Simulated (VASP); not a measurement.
# BeIn30O48 (a cell with a defect) in VASP: single point with PBE

Aim: the single point of BeIn30O48 (a cell with a defect) with PBE.

Program: VASP 6.6.1. These are calculated values, not measurements. Logs are shortened: lines on timing, memory, paths and dates and some standing lists are left out, and cuts for length are marked.

## Step 1: The cell of the first run

The cell holds a defect, 79 atoms: a = 10.289 Å, b = 10.289 Å, c = 10.289 Å, α = 90.00°, β = 90.00°, γ = 90.00°.

## Step 2: Single point, PBE

INCAR

```
SYSTEM = BeIn30O48
  PREC = Accurate
  ENCUT = 520
  EDIFF = 1E-6
  ISMEAR = -1
  SIGMA = 0.01
  LREAL = Auto
  LASPH = .True.
  NELM = 120
  ALGO = Normal
  ISIF = 2
  LWAVE = .False.
  LCHARG = .True.
  GGA = PE
  LELF = .True.
  LVHAR = .True.
  NBANDS = 385
  NELECT = 684.0
  GGA_COMPAT = .False.
  NCORE = 4
```

KPOINTS

```
Automatic mesh
0
Gamma
  1 1 1
  0.25 0.25 0.25
```

POSCAR

```
BeIn30O48
1.0
   10.2885650300      0.0000000000      0.0000000000
    0.0000000000     10.2885650300      0.0000000000
    0.0000000000      0.0000000000     10.2885650300
In Be O
30 1 48
Direct
    0.0139295900      0.7440230500      0.5269868600
    0.4967663800      0.2491420300      0.0380431700
    0.0003664500      0.2496269200      0.4668512500
    0.5002537400      0.7513369800      0.9629455300
    0.7501196800      0.2496288100      0.7502764400
    0.2515180300      0.2519915300      0.7503794900
    0.7479885100      0.7500173000      0.2513862800
    0.0331273200      0.4976940700      0.2597847500
    0.5351843400     -0.0039122500      0.7457023500
    0.4597310100     -0.0041052000      0.2521043900
    0.9670578600      0.5028943000      0.7499233000
    0.0098884800      0.7502478600      0.0435617300
    0.4949001900      0.2536852900      0.5370907000
    0.0011477600      0.2485002600      0.9647326800
    0.4836532200      0.7481269800      0.4605145800
    0.2512164300      0.0355843800      0.5013344300
    0.7509008500      0.5363366400      0.0003147900
    0.0376585800     -0.0049514800      0.7515414100
    0.5255800100      0.5068476100      0.2494413000
    0.2528614700      0.7451276300      0.7426014200
    0.7448655700      0.2516752500      0.2518097300
    0.2452404400      0.2512178600      0.2543232800
    0.7523952900      0.7494754600      0.7470896600
    0.4605286700      0.5023084000      0.7440904900
    0.9653260900     -0.0015303400      0.2494906300
    0.2507834700      0.4673407500      0.0049012100
    0.7503966500      0.9623824000      0.4993403100
    0.2529976900      0.9614200000      0.0030612600
    0.7450618900      0.4666782700      0.5010216100
    0.7474234000      0.0344039200      0.0018644900
    0.2344721200      0.6584927100      0.2754255600
    0.3881069600      0.1615602800      0.3833249600
    0.8906348400      0.6570842800      0.8880724200
    0.1435839100      0.3734376500      0.3850652800
    0.6584573600      0.8838199400      0.8857998300
    0.3444265600      0.6161141400      0.8928411100
    0.8430946000      0.1173830500      0.3894256100
    0.1090797800      0.1542023300      0.6201690900
    0.6141246900      0.6552920000      0.1148908700
    0.3390591600      0.1225825000      0.1134259800
    0.8427565900      0.6163425500      0.6071889200
    0.4079766000      0.6662434600      0.6299111700
    0.8855379900      0.1577349100      0.1173838500
    0.1150283300      0.1037741600      0.3485962000
    0.6182596300      0.6100203100      0.8448544700
    0.3773872700      0.6322630800      0.3155547500
    0.8835514300      0.1091246800      0.8459012900
    0.3829148200      0.8881305700      0.8380652600
    0.8727758100      0.3918400300      0.3467402200
    0.4067648000      0.8623513900      0.1039450300
    0.8901242600      0.3442481300      0.6186300300
    0.1170179600      0.3903819800      0.8468654400
    0.6199266400      0.8900599500      0.3429839500
    0.1085887400      0.9033432400      0.1417554100
    0.6210764300      0.3913380700      0.6576984600
    0.1094635500      0.6640264400      0.3635478600
    0.6099214900      0.1547169900      0.8838882900
    0.1144771100      0.8402441800      0.8820350300
    0.6046464600      0.3476181100      0.3833643900
    0.3541876600      0.8950640600      0.4003318100
    0.8450582500      0.3831603700      0.8898953700
    0.3500576300      0.3763444800      0.6197359500
    0.8390817300      0.8823880000      0.1120899500
    0.1719102400      0.6162757000      0.1303449800
    0.6556704600      0.1188863800      0.6094746900
    0.1063174200      0.6221831800      0.6666839300
    0.6139982300      0.1121663000      0.1574220100
    0.3893861700      0.3455671500      0.8895038900
    0.8904095600      0.8427949100      0.3842099700
    0.1562320600      0.8843341000      0.6090615800
    0.6525265500      0.3850648200      0.1106519600
    0.1568169100      0.1159584400      0.8889852300
    0.6477061900      0.6173561200      0.3893975600
    0.3832764300      0.1069051900      0.6572275100
    0.8870152400      0.6101698400      0.1559051300
    0.3811749800      0.3887006900      0.1585159700
    0.8860442300      0.8889439600      0.6542628000
    0.1064508100      0.3467772100      0.1141863800
    0.6149717800      0.8456102800      0.6134319500
```

Potentials or basis: VASP PAW PBE potentials, release 64 (In_d, Be, O).

Started as:

```bash
$ cat potpaw_PBE.64/In_d/POTCAR potpaw_PBE.64/Be/POTCAR potpaw_PBE.64/O/POTCAR > POTCAR
$ mpirun -np 4 vasp_std > vasp.out
```

OUTCAR:

```text
SYSTEM = BeIn30O48
   PREC = Accurate
   ENCUT = 520
   EDIFF = 1E-6
   ISMEAR = -1
   LREAL = Auto
   LASPH = .True.
   NELM = 120
   ISIF = 2
   GGA = PE
   NELECT = 684.0

 ion  position               nearest neighbor table
   1  0.014  0.744  0.527-  56 2.11  66 2.13  69 2.19  70 2.22  41 2.35  77 2.38  20 3.31  11 3.41
                            18 3.47  23 3.52  27 3.53   8 3.74  16 3.88  25 3.91   7 3.94  29 3.98
   2  0.497  0.249  0.038-  68 2.13  57 2.19  40 2.22  67 2.22  76 2.24  71 2.25  21 3.37  26 3.40
                            22 3.41  30 3.42  10 3.43  19 3.44   6 3.89  28 3.90   5 3.94  17 3.96
   3  0.000  0.250  0.467-  34 2.12  51 2.16  38 2.17  37 2.26  44 2.26  49 2.32  22 3.34   8 3.34
                            16 3.41  21 3.44  25 3.44  29 3.47   5 3.89   6 3.90  11 3.92  27 3.93
   4  0.500  0.751  0.963-  50 2.08  39 2.19  36 2.24  45 2.25  48 2.26  35 2.27  28 3.36   9 3.39
                            20 3.41  23 3.42  17 3.42  24 3.44  19 3.88  30 3.89   7 3.91  26 3.91
   5  0.750  0.250  0.750-  55 2.19  65 2.20  51 2.20  61 2.21  57 2.22  47 2.22  14 3.40  29 3.40
                            30 3.41   9 3.42  13 3.42  11 3.43   3 3.89  17 3.91  27 3.92   2 3.94
   6  0.252  0.252  0.750-  62 2.11  52 2.22  72 2.22  38 2.23  74 2.23  68 2.23  13 3.33  24 3.36
                            14 3.39  16 3.39  26 3.43  18 3.44   2 3.89   3 3.90  11 3.90   9 3.93
   7  0.748  0.750  0.251-  53 2.17  63 2.19  39 2.20  69 2.22  73 2.22  75 2.25  27 3.36  19 3.39
                            17 3.39  25 3.40  12 3.44  15 3.47  29 3.89  30 3.89  10 3.90   4 3.91
   8  0.033  0.498  0.260-  34 2.14  56 2.16  49 2.17  75 2.18  78 2.29  64 2.30  31 2.66   3 3.34
                            22 3.35  12 3.43  26 3.46   1 3.74  29 3.88  21 3.90   7 3.92  17 3.96
   9  0.535  0.996  0.746-  74 2.14  48 2.14  79 2.22  35 2.24  65 2.26  57 2.30  23 3.38  27 3.38
                             4 3.39   5 3.42  13 3.44  30 3.45  16 3.88  20 3.89  15 3.92   6 3.93
  10  0.460  0.996  0.252-  50 2.12  60 2.14  53 2.19  67 2.21  32 2.30  40 2.30  15 3.34  28 3.35
                            16 3.37  22 3.43   2 3.43   7 3.90   4 3.92  21 3.94  27 3.94  30 3.94
  11  0.967  0.503  0.750-  66 2.07  52 2.17  51 2.26  41 2.27  33 2.27  61 2.27  23 3.36   1 3.41
                            17 3.42   5 3.43  14 3.44  29 3.45  20 3.86   6 3.90   3 3.92  26 3.94
  12  0.010  0.750  0.044-  54 2.13  58 2.19  33 2.23  75 2.24  63 2.33  64 2.34  28 3.34  25 3.35
                             8 3.43   7 3.44  17 3.48  26 3.84  18 3.93  11 3.97  20 3.98  30 4.00
  13  0.495  0.254  0.537-  62 2.13  32 2.15  59 2.17  74 2.26  65 2.28  55 2.29   6 3.33  24 3.35
                            16 3.38  29 3.40   5 3.42   9 3.44  22 3.88  21 3.90  19 3.96  10 3.97
  14  0.001  0.249  0.965-  78 2.14  43 2.18  47 2.24  52 2.24  72 2.24  61 2.26   6 3.39   5 3.40
                            18 3.43  30 3.44  26 3.44  11 3.44  22 3.90  25 3.92  17 3.94  28 3.95
  15  0.484  0.748  0.461-  42 2.09  60 2.11  46 2.20  73 2.28  79 2.30  53 2.36  19 3.33  10 3.34
                             7 3.47  27 3.54  20 3.75  16 3.83  24 3.87   9 3.92  29 3.97
  16  0.251  0.036  0.501-  60 2.07  70 2.15  44 2.22  74 2.23  38 2.26  32 2.27  10 3.37  22 3.37
                            13 3.38   6 3.39  18 3.41   3 3.41  15 3.83   9 3.88   1 3.88  20 3.88
  17  0.751  0.536  0.000-  61 2.17  71 2.18  39 2.21  33 2.22  45 2.24  75 2.26   7 3.39  23 3.41
                             4 3.42  11 3.42  19 3.47  12 3.48  21 3.91   5 3.91  14 3.94   8 3.96
  18  0.038  0.995  0.752-  77 2.15  47 2.20  70 2.22  58 2.23  38 2.25  72 2.25  20 3.39  16 3.41
                            28 3.42  14 3.43   6 3.44   1 3.47  23 3.87  12 3.93  27 3.95   3 3.95
  19  0.526  0.507  0.249-  46 2.11  76 2.14  73 2.22  39 2.25  59 2.29  71 2.31  15 3.33   7 3.39
                             2 3.44  29 3.46  21 3.46  17 3.47  26 3.81   4 3.88  22 3.90  13 3.96
  20  0.253  0.745  0.743-  66 2.12  42 2.13  48 2.22  70 2.22  36 2.24  58 2.25  24 3.29   1 3.31
                            18 3.39   4 3.41  28 3.48  15 3.75  11 3.86  16 3.88   9 3.89  26 3.93
  21  0.745  0.252  0.252-  49 2.18  67 2.19  59 2.21  71 2.21  37 2.22  43 2.22   2 3.37  29 3.39
                            30 3.41   3 3.44  25 3.45  19 3.46   8 3.90  13 3.90  17 3.91  27 3.92
  22  0.245  0.251  0.254-  34 2.12  32 2.18  40 2.19  76 2.22  44 2.24  78 2.25   3 3.34   8 3.35
                            16 3.37  26 3.40   2 3.41  10 3.43  25 3.88  13 3.88  14 3.90  19 3.90
  23  0.752  0.749  0.747-  41 2.19  77 2.20  79 2.21  35 2.21  45 2.23  33 2.24  27 3.36  11 3.36
                             9 3.38  17 3.41   4 3.42   1 3.52  29 3.86  18 3.87  30 3.93  24 3.94
  24  0.461  0.502  0.744-  42 2.13  62 2.15  55 2.20  45 2.22  36 2.27  68 2.32  20 3.29  13 3.35
[... 48 lines left out ...]
  66  0.106  0.622  0.667-  11 2.07  20 2.12   1 2.13
  67  0.614  0.112  0.157-  21 2.19  10 2.21   2 2.22  30 2.26
  68  0.389  0.346  0.890-   2 2.13   6 2.23  26 2.24  24 2.32
  69  0.890  0.843  0.384-   1 2.19   7 2.22  27 2.23  25 2.25
  70  0.156  0.884  0.609-  16 2.15  20 2.22  18 2.22   1 2.22
  71  0.653  0.385  0.111-  17 2.18  21 2.21   2 2.25  19 2.31
  72  0.157  0.116  0.889-  28 2.21   6 2.22  14 2.24  18 2.25
  73  0.648  0.617  0.389-  29 2.17   7 2.22  19 2.22  15 2.28
[... 277 lines left out ...]
   EDIFFG = 0.1E-04   stopping-criterion for IOM
   NSW    =      0    number of steps for IOM
   IBRION =     -1    ionic relax: 0-MD 1-quasi-New 2-CG
   NFREE  =      0    steps in history (QN), initial steepest desc. (CG)
   ISIF   =      2    stress and relaxation
   ISYM   =      2    0-nonsym 1-usesym 2-fastsym
   POTIM  = 0.5000    time-step for ionic-motion
   TEBEG  =    0.0;   TEEND  =   0.0 temperature during run
   PSTRESS=    0.0 pullay stress
   NELECT =     684.0000    total number of electrons
   NUPDOWN=      -1.0000    fix difference up-down
   EMIN   =  10.00;   EMAX   =-10.00  energy-range for DOS
   EFERMI =   0.00;   METHOD = LEGACY
   ISMEAR =    -1;   SIGMA  =   0.01  broadening in eV -4-tet -1-fermi 0-gaus
   EFERMI_NEDOS =   21; number of points for ismear=-14 and -15
   IALGO  =     38    algorithm
   IMIX   =      4    mixing-type and parameters
     AMIX     =   0.40;   BMIX     =  1.00
     AMIX_MAG =   1.60;   BMIX_MAG =  1.00
  volume/ion in A,a.u.               =      13.79        93.03
  Fermi-wavevector in a.u.,A,eV,Ry     =   1.401970  2.649339 26.742522  1.965520
  Thomas-Fermi vector in A             =   2.524778
   LORBIT       =      0    0 simple, 1 ext, 2 COOP (PROOUT), +10 PAW based schemes
   GGA     = PE    functional components
   LHFCALC =     F    Hartree Fock is set to
   AEXX    =    0.0000 exact exchange contribution
   IVDW    =     0    specifies the selected vdW correction
   LEPSILON=     F    determine dielectric tensor
   LRPA    =     F    only Hartree local field effects (RPA)
 non-spin polarized calculation
  energy-cutoff  :      520.00
  volume of cell :     1089.09
 maximum number of plane-waves:     29302
 NGX is ok and might be reduce to    80
   NGX = 39   NGY = 39   NGZ = 39

 number of electron     683.9999931 magnetization

 Free energy of the ion-electron system (eV)
  ---------------------------------------------------
  ext. energy  EPLUGINS =         0.00000000
  ---------------------------------------------------
  free energy    TOTEN  =      -416.26145212 eV

  energy without entropy =     -416.26145212  energy(sigma->0) =     -416.26145212

 E-fermi :   5.2307     XC(G=0): -10.6077

 val. band max:        4.9611922028   @ k =  -0.2500   0.2500   0.2500
 cond. band min:       6.5656065874   @ k =   0.2500  -0.2500   0.2500
 fundamental gap:      1.6044143845
 Fermi energy:         5.2307243676

 k-point     1 :       0.2500    0.2500    0.2500
  band No.  band energies     occupation
      1     -12.9964      2.00000
      2     -12.8015      2.00000
      3     -12.7726      2.00000
      4     -12.7303      2.00000
      5     -12.6234      2.00000
      6     -12.6206      2.00000
[... 1417 lines left out ...]
    353       9.4683      0.00000
    354       9.7296      0.00000
 [bands above 354 left out]

------------------------ aborting loop because EDIFF is reached ----------------------------------------

  FORCE on cell =-STRESS in cart. coord.  units (eV):
  Direction    XX          YY          ZZ          XY          YZ          ZX
  --------------------------------------------------------------------------------------
  -------------------------------------------------------------------------------------
  Total       41.8650254     49.3145254     45.2197455      1.2160887     -0.3559102     -2.0919895
  in kB       61.5882012     72.5472609     66.5233752      1.7890045     -0.5235842     -3.0775539
  external PRESSURE =      66.8862791 kB  Pullay stress =       0.0000000 kB

 VOLUME and BASIS-vectors are now :
 -----------------------------------------------------------------------------
  energy-cutoff  :      520.00
  volume of cell :     1089.09
      direct lattice vectors                 reciprocal lattice vectors
    10.288565030  0.000000000  0.000000000     0.097195284  0.000000000  0.000000000
     0.000000000 10.288565030  0.000000000     0.000000000  0.097195284  0.000000000
     0.000000000  0.000000000 10.288565030     0.000000000  0.000000000  0.097195284

 POSITION                                       TOTAL-FORCE (eV/Angst)
 -----------------------------------------------------------------------------------
      0.14332      7.65493      5.42194         0.014315     -0.024094     -0.028614
      5.11101      2.56331      0.39141        -0.002613      0.002552     -0.015850
      0.00377      2.56830      4.80323         0.022342      0.031882      0.000404
      5.14689      7.73018      9.90733        -0.009904     -0.024467      0.030774
      7.71766      2.56832      7.71927         0.016594     -0.017972      0.011047
      2.58776      2.59263      7.72033        -0.000433      0.021624     -0.030782
[... 71 lines left out ...]
      1.09523      3.56784      1.17481         0.011548      0.019243      0.024468
      6.32718      8.70012      6.31133        -0.010071      0.005634     -0.001434
 -----------------------------------------------------------------------------------
    total drift:                                0.033098     -0.017516      0.002579

  FREE ENERGIE OF THE ION-ELECTRON SYSTEM (eV)
  ---------------------------------------------------
  free  energy   TOTEN  =      -416.2614521213 eV

  energy  without entropy=     -416.2614521213  energy(sigma->0) =     -416.26145212
```

Wall time 19 min (4 MPI ranks of AMD EPYC 7R13 (Zen 3), shared host); peak memory 0.53 GiB.

Results:

```
Free energy   : -416.2615 eV
Largest force : 0.077 eV/Å
```

Forces on the atoms (eV/Å):
```
In   0.014 -0.024 -0.029
In  -0.003  0.003 -0.016
In   0.022  0.032  0.000
In  -0.010 -0.024  0.031
In   0.017 -0.018  0.011
In   0.000  0.022 -0.031
In   0.014 -0.024 -0.005
In   0.021 -0.016  0.020
In  -0.016  0.015  0.009
In  -0.009 -0.005 -0.003
In   0.026 -0.012 -0.020
In   0.024 -0.038 -0.004
In  -0.020  0.021  0.003
In   0.018 -0.001  0.014
In  -0.010 -0.022 -0.007
In  -0.003  0.002  0.003
In  -0.001 -0.018  0.007
In   0.001  0.008  0.005
In  -0.029 -0.007  0.012
In  -0.003 -0.026 -0.017
In   0.006  0.002  0.008
In  -0.018  0.037  0.016
In  -0.008 -0.019  0.011
In  -0.018 -0.041 -0.010
In   0.010  0.002  0.011
In  -0.027  0.023 -0.005
In   0.011  0.015 -0.021
In   0.001  0.001  0.008
In   0.000  0.009 -0.002
In  -0.003 -0.008  0.011
Be   0.045  0.061  0.012
O    0.003 -0.048 -0.042
O   -0.022 -0.011 -0.007
O   -0.004  0.006  0.016
O   -0.018 -0.018 -0.019
O    0.045  0.032 -0.020
O    0.025  0.011 -0.018
O    0.009 -0.042  0.033
O    0.010 -0.025  0.010
O    0.028  0.015 -0.004
O    0.028  0.031  0.017
O   -0.013 -0.013  0.011
O   -0.017 -0.023  0.020
O    0.007  0.011  0.030
O    0.016  0.014  0.020
O   -0.007  0.017  0.014
O   -0.020  0.011  0.022
O   -0.030 -0.005  0.029
O   -0.023 -0.021  0.023
O   -0.014  0.032  0.018
O   -0.037  0.026  0.025
O    0.008 -0.023  0.038
O    0.016 -0.009  0.039
O    0.046 -0.013 -0.019
O    0.024 -0.022 -0.009
O    0.011  0.002 -0.001
O    0.014 -0.027 -0.021
O    0.009  0.024 -0.027
O    0.024  0.025 -0.026
O    0.010 -0.024 -0.019
O    0.024 -0.015 -0.023
O    0.013 -0.004 -0.021
O    0.023 -0.021  0.008
O   -0.059  0.035 -0.025
O   -0.023  0.016  0.009
O    0.023  0.027 -0.008
O    0.010  0.003 -0.020
O   -0.014  0.033 -0.025
O   -0.027  0.028 -0.009
O   -0.030 -0.002  0.026
O   -0.024 -0.016  0.017
O   -0.020  0.004 -0.016
O   -0.003  0.038 -0.013
O   -0.014  0.009 -0.013
O   -0.029  0.015 -0.013
O   -0.014 -0.033 -0.020
O   -0.020 -0.025 -0.039
O    0.012  0.019  0.024
O   -0.010  0.006 -0.001
```

Caveat: the cell carries a net charge on a neutralising background, which shifts energy and pressure; the cell is charged against a uniform background, so pressure and absolute levels hang on convention; spin-orbit coupling is left out, which moves the levels of the heavy elements.
